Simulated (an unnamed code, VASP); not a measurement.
## Fe in VASP and in the unnamed code

```xyz
2
Lattice="2.7287 -0.0929 0.0480 -0.0929 2.7788 0.0332 0.0480 0.0332 2.8575" Properties=species:S:1:pos:R:3 pbc="T T T"
Fe    0.2215    0.8975    1.3943
Fe    1.4430    2.0119    2.6203
```

Alike in both runs: task single point; functional PBE; k mesh 3 × 3 × 3; occupations fermi-dirac, width 0.15 eV; collinear spin.

```csv
,VASP,unnamed code
version,VASP 6.6.1,unnamed-code development build
potentials or method,"VASP PAW PBE potentials, release 64 (Fe), cutoff 600 eV","all-electron full-potential LAPW, scalar-relativistic"
```

VASP gave:

* pressure (GPa): 17.5
* traceless stress, the component that is largest in VASP (GPa): 14.57
* rms of the force components (eV/Å): 1.933
* net moment per atom (μB): 1.75
* size of the moment on the site where the two differ most (μB): 1.73

**Question.** Estimate the unnamed code's values.

**Answer.** Pressure (GPa): 17.8; traceless stress, the component that is largest in VASP (GPa): 15.46; rms of the force components (eV/Å): 1.991; net moment per atom (μB): 1.72; size of the moment on the site where the two differ most (μB): 1.72.

Site moments also hang on the region over which each program counts them. Atom by atom the forces differ by 0.059 eV/Å (rms over components). The unnamed code ran all-electron here, and VASP with PAW potentials.

The k mesh is coarse, so the values compare programs but aren't converged.
